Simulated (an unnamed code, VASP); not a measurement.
## GeSe: VASP beside the unnamed code

```
Ge Se
1.0
    10.82000    0.00000    0.00000
     0.00000    3.85000    0.00000
     0.00000    0.00000    4.44400
Ge Se
4 4
Direct
  0.11999 0.25000 0.11528
  0.88001 0.75000 0.88472
  0.38001 0.75000 0.61528
  0.61999 0.25000 0.38472
  0.85422 0.25000 0.49872
  0.14578 0.75000 0.50128
  0.64578 0.75000 0.99872
  0.35422 0.25000 0.00128
```

Change from the starting cell: z stretched by +1 %, ions relaxed.

Alike in both runs: functional PBE; k mesh 4 × 11 × 10; occupations fermi-dirac, width 0.02 eV; no spin polarisation.

The unnamed code relaxed the structure, and its values are those at the end. VASP's run is a single point on that final structure, the one shown.

|  | VASP | unnamed code |
| --- | --- | --- |
| version | VASP 6.6.1 | unnamed code |
| potentials or method | VASP PAW PBE potentials, release 64 (Ge_d, Se) | plane-wave PAW, scalar-relativistic |
| plane-wave cutoff (eV) | 500 | 420 |
| valence electrons in the cell | 80 | 120 |

|  | VASP | unnamed code | unnamed code less VASP |
| --- | --- | --- | --- |
| gap on the k mesh at the Fermi level (eV) | 0.78 | 0.79 | +0.008 |
| pressure (GPa) | 1.5 | 1.5 | -0.02 |
| rms of the force components (eV/Å) | 0.012 | 0.006 | -0.0063 |

VASP's potentials hold 80 valence electrons a cell and the unnamed code's 120, so a difference there can come from the potentials and not from the codes. The unnamed code's warnings: stress scf threshold loose.

Run times:

- unnamed code: 188 s of wall time on 1 thread of an Intel Xeon 6975P-C (Granite Rapids), started by `dft run input.yaml --threads 1 --pin off --max-ram 3072MiB --backend cpu --events-out ev --progress --plain --runs-dir out`.

Each time is that of a single run on a host shared with other jobs, which can slow it. The unnamed code's time covers its whole relaxation, of 4 steps. The unnamed code was a development build. These times show the scale of the cost.
